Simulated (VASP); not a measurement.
Set up this calculation in VASP 6.6.1, as the native input.

- Task: single point
- Functional: PBEsol
- Potentials or basis: VASP PAW PBE potentials, release 64 (P, Al)
- Cutoff: 500 eV
- k mesh: 8 × 8 × 8
- Occupations: fermi-dirac, width 0.05 eV
- Spin: no spin polarisation
- Dipole correction: no
- Further INCAR settings: ALGO = Normal; EDIFF = 1e-06; NBANDS = 11

The structure of AlP lies in POSCAR:

```
AlP
1.0
    0.0000000000      2.5397843868      2.5397843868
    2.5397843868      0.0000000000      2.5397843868
    2.5397843868      2.5397843868      0.0000000000
P Al
1 1
Direct
    0.7500000000      0.7500000000      0.7500000000
    0.0000000000      0.0000000000      0.0000000000
```

One way to write it, as run:

INCAR

```
SYSTEM = AlP
PREC = Accurate
ENCUT = 500
EDIFF = 1E-6
ISMEAR = -1
SIGMA = 0.05
LREAL = .False.
LASPH = .True.
NELM = 120
ALGO = Normal
ISIF = 2
LWAVE = .False.
LCHARG = .False.
GGA = PS
NBANDS = 11
GGA_COMPAT = .False.
```

KPOINTS

```
regular mesh
0
Gamma
  8 8 8
  0 0 0
```

Potentials or basis: VASP PAW PBE potentials, release 64 (P, Al).

The run is started by

```bash
$ cat potpaw_PBE.64/P/POTCAR potpaw_PBE.64/Al/POTCAR > POTCAR
$ mpirun -np 1 vasp_std > vasp.out
```

It gave:

* Pressure: 30.4 GPa
* Band gap on the k mesh: 0.92 eV, indirect (least direct gap 3.52 eV)

Caveat: the PAW data sets were made with another functional, which shifts forces and pressure a little.

Wall time 6.5 s on 1 thread of AMD EPYC 9R45 (Zen 5), with other jobs on the host, peak memory 0.11 GiB.
